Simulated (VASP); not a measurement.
Write the native input for VASP 6.6.1 that does the following.

| Item | Value |
| --- | --- |
| Task | single point |
| Functional | PBEsol |
| Potentials or basis | VASP PAW PBE potentials, release 64 (Ti_sv, O) |
| Cutoff | 520 eV |
| k mesh | 1 × 1 × 1 |
| Occupations | gaussian, width 0.1 eV |
| Spin | no spin polarisation |
| Dipole correction | no |
| Further INCAR settings | ALGO = Normal; EDIFF = 1e-06; NBANDS = 26 |

The structure of TiO lies in POSCAR:

```
TiO
1.0
    2.8514707066     -0.0186689576      0.0252839089
   -1.4419031449      2.5007213170     -0.0140188111
    0.0493645122     -0.0031040501      5.6366670166
Ti O
2 2
Direct
    0.3630438548      0.6707408381      0.2568738809
    0.6864664936      0.3345497843      0.7217019283
    0.0198768609      0.0681682329     -0.0084931828
    0.0579966001      0.0243690062      0.4966656685
```

One way to write it, as run:

INCAR

```
SYSTEM = TiO
ALGO = Normal
EDIFF = 1E-6
ENCUT = 520
GGA = PS
ISIF = 2
ISMEAR = 0
LASPH = .True.
LCHARG = .False.
LREAL = .False.
LWAVE = .False.
NBANDS = 26
NELM = 100
PREC = Accurate
SIGMA = 0.1
```

KPOINTS

```
k-points
0
Gamma
  1 1 1
  0 0 0
```

Potentials or basis: VASP PAW PBE potentials, release 64 (Ti_sv, O).

Command:

```bash
$ cat potpaw_PBE.64/Ti_sv/POTCAR potpaw_PBE.64/O/POTCAR > POTCAR
$ mpirun -np 1 vasp_gam > vasp.out
```

Results of the run:

```yaml
Pressure: 42.4 GPa
Largest_force: 3.104 eV/Å
```

Caveat: the k points lie up to 2.52 Å⁻¹ apart; the PAW data sets were made with another functional, which shifts forces and pressure a little.

Wall time 7.4 s on 1 thread of Intel Xeon 8259CL, with other jobs on the host, peak memory 0.15 GiB.
